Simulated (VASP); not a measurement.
Be3Ru:

```xyz
4
Lattice="-1.5825 1.5825 3.7487 1.5825 -1.5825 3.7487 1.5825 1.5825 -3.7487" Properties=species:S:1:pos:R:3 pbc="T T T"
Be    0.0000    1.5825    1.8743
Be    1.5825    0.0000    1.8743
Be    0.0000    0.0000    3.7487
Ru    0.0000    0.0000    0.0000
```

- Program: VASP 6.6.1
- Task: relaxation of cell and atoms
- Functional: LDA
- Potentials or basis: VASP PAW LDA potentials, release 64 (Be, Ru_pv)
- Cutoff: 600 eV
- k mesh: 8 × 8 × 8
- Occupations: methfessel-paxton, width 0.1 eV
- Spin: no spin polarisation

At the start: pressure -6.9 GPa; volume 9.39 Å³/atom.

**Question.** Where does the relaxation end?

**Answer.** Over 3 steps the energy falls by 7.5 meV/atom and the volume is 9.05 Å³/atom (-3.6 %); space group I4/mmm (No. 139, to 0.1 Å) before and after.

The path:
```
step  energy change (eV)  largest force (eV/Å)  pressure (GPa)  volume (Å³)
   1              0.0000                0.0000           -6.89        37.55
   2             -0.0189                0.0000            4.57        35.40
   3             -0.0300                0.0000           -0.02        36.20
```

Final structure:
```yaml
crystal:
  lattice:
    - [-1.56311, 1.56311, 3.70355]
    - [1.56311, -1.56311, 3.70355]
    - [1.56311, 1.56311, -3.70355]
  atoms:
    - { symbol: Be, position: [0.75000, 0.25000, 0.50000] }
    - { symbol: Be, position: [0.25000, 0.75000, 0.50000] }
    - { symbol: Be, position: [0.50000, 0.50000, 0.00000] }
    - { symbol: Ru, position: [0.00000, 0.00000, 0.00000] }
```

Run time: the LDA cell relaxation behind this (4 atoms in its input) needed 54 s of wall time on one MPI rank of Intel Xeon 8481C. The command was `mpirun -np 1 vasp_std > vasp.out`. The host was shared, so the time is rough.
